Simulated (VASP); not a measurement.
# TiAl2 (P1) in VASP: notebook, part 2 of 2

VASP 6.6.1.

### Step 5. Single point, r2SCAN

Input file POSCAR:

```
TiAl2
1.0
    1.9867915778     -5.9691929361      0.0021354797
    2.0411216255      5.9869778689      0.0550771964
    0.0582589234      0.0176473848      4.1238670175
Ti Al
2 4
Direct
    0.6530810729      0.3572978994      0.0026407882
    0.3501598926      0.6465156491      0.0070038384
    0.0092213345      0.0099272757      0.0186379063
    0.8202782781      0.1715917735      0.5079580568
    0.1578646697      0.8280382120      0.5059967050
    0.4933251039      0.4923950543      0.4865820119
```

Input file INCAR.step1:

```
PREC = Accurate
ENCUT = 520
ISMEAR = 0
SIGMA = 0.1
LREAL = False
LASPH = True
NELM = 80
NBANDS = 27
GGA = PE
ALGO = Normal
EDIFF = 1E-4
LWAVE = True
LCHARG = False
```

Input file INCAR.step2:

```
PREC = Accurate
ENCUT = 520
EDIFF = 1E-6
ISMEAR = 0
SIGMA = 0.1
LREAL = False
LASPH = True
NELM = 80
ALGO = Normal
ISIF = 2
LWAVE = False
LCHARG = False
METAGGA = R2SCAN
LMIXTAU = True
NBANDS = 27
ISTART = 1
```

Input file KPOINTS:

```
Automatic mesh
0
Gamma
  4 4 4
```

Launch:

```sh
$ cat potpaw_PBE.64/Ti_sv/POTCAR potpaw_PBE.64/Al/POTCAR > POTCAR
$ cp INCAR.step1 INCAR
$ mpirun -np 1 vasp_std > vasp.out
$ cp INCAR.step2 INCAR
$ mpirun -np 1 vasp_std > vasp.out
```

Run time: 5.3 min. Hardware: 1 thread of Intel Xeon Platinum 8488C (Sapphire Rapids), shared host; peak memory 0.32 GiB.

The run converged. Its results:

```yaml
Free_energy: -55.3035 eV
Pressure: -4.2 GPa
Largest_force: 1.422 eV/Å
Band_gap_on_the_k_mesh: zero (bands 18 and 19 overlap by 0.96 eV)
```

Forces on the atoms (eV/Å):
```
Ti  -0.128 -1.096 -0.047
Ti   0.097  1.385 -0.309
Al  -0.362  0.104 -0.440
Al   0.051  0.132 -0.061
Al   0.194 -0.733 -0.010
Al   0.147  0.208  0.868
```

Stress tensor (GPa, compression positive):
```
-5.27 -0.60 -2.09
-0.60 -0.49 -0.98
-2.09 -0.98 -6.82
```

Levels at points of the mesh, in eV from the Fermi level:
```
           k point  band 14  band 15  band 16  band 17  band 18  band 19  band 20  band 21  band 22  band 23
(0.00, 0.00, 0.00)    -2.00    -1.65    -0.82    -0.64    -0.50     0.47     0.67     0.85     0.87     1.83
(0.50, 0.00, 0.00)    -1.96    -1.84    -1.32    -0.91    -0.55     0.82     1.07     1.43     1.53     2.13
(0.00, 0.50, 0.00)    -2.05    -1.86    -1.30    -0.93    -0.60     0.88     1.09     1.49     1.52     2.10
(0.50, 0.50, 0.00)    -2.07    -1.86    -1.22    -0.71    -0.61     0.24     1.10     1.20     1.24     1.61
(0.00, 0.00, 0.50)    -2.49    -1.49    -1.16    -0.62     0.17     0.31     1.02     1.22     1.29     1.44
(0.50, 0.00, 0.50)    -3.78    -2.66    -1.84    -1.21    -1.10    -0.40     1.20     1.29     1.49     1.55
(0.00, 0.50, 0.50)    -3.72    -2.60    -1.84    -1.28    -1.18    -0.42     1.18     1.30     1.51     1.60
(0.50, 0.50, 0.50)    -1.90    -1.81    -1.10     0.03     0.54     0.90     1.28     1.36     1.62     1.67
```

Caveat: the k points lie up to 0.41 Å⁻¹ apart, too coarse for converged energies and pressures of a metal; the PAW data sets were made with another functional, which shifts forces and pressure a little.

### Step 6. Single point, r2SCAN

POSCAR is that of step 5.

Input file INCAR.step1:

```
SYSTEM = TiAl2
ALGO     = Normal         ! electronic algorithm
EDIFF    = 1E-4           ! SCF threshold, eV
ENCUT    = 520            ! plane-wave cutoff, eV
GGA      = PE             ! functional
ISMEAR   = 0              ! smearing method
LASPH    = .True.         ! aspherical terms in the spheres
LCHARG   = .False.        ! write CHGCAR
LREAL    = .False.        ! projectors in reciprocal space
LWAVE    = .True.         ! write WAVECAR
NBANDS   = 27             ! bands
NELM     = 100            ! most SCF steps
PREC     = Accurate       ! precision mode
SIGMA    = 0.1            ! smearing width, eV
```

Input file INCAR.step2:

```
SYSTEM = TiAl2
ALGO     = Normal         ! electronic algorithm
EDIFF    = 1E-6           ! SCF threshold, eV
ENCUT    = 520            ! plane-wave cutoff, eV
ISIF     = 2              ! what is computed and relaxed
ISMEAR   = 0              ! smearing method
ISTART   = 1            
LASPH    = .True.         ! aspherical terms in the spheres
LCHARG   = .False.        ! write CHGCAR
LMIXTAU  = .True.       
LREAL    = .False.        ! projectors in reciprocal space
LWAVE    = .False.        ! write WAVECAR
METAGGA  = R2SCAN         ! meta-GGA
NBANDS   = 27             ! bands
NELM     = 100            ! most SCF steps
PREC     = Accurate       ! precision mode
SIGMA    = 0.1            ! smearing width, eV
```

Input file KPOINTS:

```
k-points
0
Gamma
  6 6 6
  0 0 0
```

Potentials or basis: VASP PAW PBE potentials, release 64 (Ti_sv, Al).

Launch:

```sh
$ cat potpaw_PBE.64/Ti_sv/POTCAR potpaw_PBE.64/Al/POTCAR > POTCAR
$ cp INCAR.step1 INCAR
$ mpirun -np 1 vasp_std > vasp.out
$ cp INCAR.step2 INCAR
$ mpirun -np 1 vasp_std > vasp.out
```

Run time: 19 min. Hardware: 1 thread of Intel Xeon Platinum 8488C (Sapphire Rapids), shared host; peak memory 0.44 GiB.

Results (log left out):

```
Free energy            : -55.3160 eV
Pressure               : -4.2 GPa
Largest force          : 1.354 eV/Å
Band gap on the k mesh : zero (bands 18 and 19 overlap by 1.13 eV)
```

Forces in eV/Å, atoms in the order of the input:
```
Ti  -0.100 -1.025 -0.031
Ti   0.064  1.319 -0.301
Al  -0.361  0.115 -0.457
Al   0.058  0.061 -0.061
Al   0.192 -0.683 -0.011
Al   0.147  0.215  0.861
```

Stress tensor (GPa, compression positive):
```
-5.72 -0.57 -2.04
-0.57 -0.20 -0.99
-2.04 -0.99 -6.74
```

Levels at points of the mesh, in eV from the Fermi level:
```csv
k point,band 14,band 15,band 16,band 17,band 18,band 19,band 20,band 21,band 22,band 23
"(0.00, 0.00, 0.00)",-2.02,-1.66,-0.83,-0.66,-0.52,0.46,0.66,0.83,0.86,1.80
"(0.50, 0.00, 0.00)",-1.98,-1.86,-1.34,-0.93,-0.56,0.82,1.06,1.43,1.53,2.11
"(0.00, 0.50, 0.00)",-2.07,-1.87,-1.31,-0.95,-0.61,0.88,1.08,1.49,1.52,2.09
"(0.50, 0.50, 0.00)",-2.09,-1.87,-1.25,-0.73,-0.63,0.23,1.09,1.19,1.24,1.60
"(0.00, 0.00, 0.50)",-2.50,-1.50,-1.18,-0.63,0.16,0.30,0.99,1.22,1.28,1.42
"(0.50, 0.00, 0.50)",-3.80,-2.67,-1.86,-1.23,-1.12,-0.41,1.17,1.26,1.48,1.55
"(0.00, 0.50, 0.50)",-3.75,-2.61,-1.86,-1.30,-1.20,-0.43,1.15,1.28,1.51,1.59
"(0.50, 0.50, 0.50)",-1.91,-1.83,-1.11,0.02,0.54,0.89,1.26,1.33,1.61,1.65
```

Caveat: the cell stands under tension; the PAW data sets were made with another functional, which shifts forces and pressure a little.

### Step 7. The runs side by side

| k mesh | gap on the mesh (eV) | pressure (GPa) | largest force (eV/Å) |
| --- | --- | --- | --- |
| 1 × 1 × 1 | - | -3.5 | 2.14 |
| 2 × 2 × 2 | none | -4.1 | 0.98 |
| 4 × 4 × 2 | none | -4.3 | 1.38 |
| 4 × 4 × 4 | none | -4.2 | 1.42 |
| 6 × 6 × 6 | none | -4.2 | 1.35 |

Alike in all rows: task single point; level r2SCAN; potentials or basis VASP PAW PBE potentials, release 64 (Ti_sv, Al); no spin polarisation; cell as given; cutoff (eV) 520; smearing gaussian 0.1 eV.

Caveats: some runs use coarse meshes; the PAW data sets were made with another functional, which shifts forces and pressure a little; the cell stands under tension (at least some runs).

Total energies depend on the potentials used, so only differences within one code and one set of settings carry meaning.
